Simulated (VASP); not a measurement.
Crystal: In.

```xyz
2
Lattice="3.2904 0.0000 0.0000 -1.6452 2.8496 0.0000 0.0000 0.0000 5.4347" Properties=species:S:1:pos:R:3 pbc="T T T"
In    1.6452    0.9499    4.0760
In    0.0000    1.8997    1.3587
```

This isn't the form of In at room conditions, which is tetragonal.

Base run:

- Program: VASP 6.6.1
- Functional: r2SCAN
- Potentials or basis: VASP PAW PBE potentials, release 64 (In_d)
- Cutoff: 520 eV
- k mesh: 9 × 9 × 5
- Occupations: fermi-dirac, width 0.05 eV
- Spin: no spin polarisation

Its results: band gap on the k mesh zero (bands 13 and 14 overlap by 4.43 eV); pressure 1.5 GPa.

Question: The run is repeated on the same cell with these changes: functional from r2SCAN to r2SCAN0; cutoff from 520 eV to 440 eV; k mesh from 9 × 9 × 5 to 5 × 5 × 3. What comes out?

Answer: Band gap on the k mesh zero (bands 13 and 14 overlap by 3.34 eV); pressure 0.7 GPa.

Several settings changed at once.

Caveats: some runs use coarse meshes; the PAW data sets were made with another functional, which shifts forces and pressure a little; spin-orbit coupling is left out, which moves the levels of the heavy elements.

Wall times with 2 atoms in the input: r2SCAN single point, 86 s on one MPI rank of AMD EPYC 7R13 (Zen 3); r2SCAN0 single point, 16 min on one MPI rank of virtual AMD Turin. Launch command: `mpirun -np 1 vasp_std > vasp.out`. This isn't a like-for-like benchmark. The hosts were shared with other jobs, which can slow a run.
